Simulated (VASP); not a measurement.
Input of a VASP 6.6.1 run:

File INCAR:

```
SYSTEM = NaTlS2
  ALGO = Normal
  EDIFF = 1E-6
  ENCUT = 500
  GGA = PS
  GGA_COMPAT = .FALSE.
  ISIF = 2
  ISMEAR = 1
  LASPH = .TRUE.
  LCHARG = .TRUE.
  LELF = .TRUE.
  LREAL = .FALSE.
  LVHAR = .TRUE.
  LWAVE = .FALSE.
  NBANDS = 24
  NELM = 120
  PREC = Accurate
  SIGMA = 0.2
```

The input KPOINTS:

```
k-points
0
G
  6 6 2
  0 0 0
```

POSCAR

```
NaTlS2
1.0
    4.2311230403      0.0000000000      0.0000000000
   -2.1155615201      3.6642600395      0.0000000000
    0.0000000000      0.0000000000      7.3361961240
Na Tl S
1 1 2
Direct
    0.3333333333      0.6666666667     -0.0114881650
    0.6666666667      0.3333333333      0.5296057462
    0.3333333333      0.6666666667      0.3763231478
    0.6666666667      0.3333333333      0.8555592712
```

Potentials or basis: VASP PAW PBE potentials, release 64 (Na_pv, Tl_d, S).

Command:

```bash
$ cat potpaw_PBE.64/Na_pv/POTCAR potpaw_PBE.64/Tl_d/POTCAR potpaw_PBE.64/S/POTCAR > POTCAR
$ mpirun -np 1 vasp_std > vasp.out
```

(1) What does it give for the pressure?

(2) Estimate the band gap on the k mesh.

(3) What does it give for the largest force?

## Answers

(1) -0.5 GPa.

(2) zero (filled and empty bands touch).

(3) 0.097 eV/Å.

Caveat: the k points lie up to 0.43 Å⁻¹ apart; the PAW data sets were made with another functional, which shifts forces and pressure a little; spin-orbit coupling is left out, which moves the levels of the heavy elements.

The PBEsol single point behind this (4 atoms in its input) needed 53 s of wall time on one MPI rank of Intel Xeon (Emerald Rapids). The host was shared, so the time is rough.
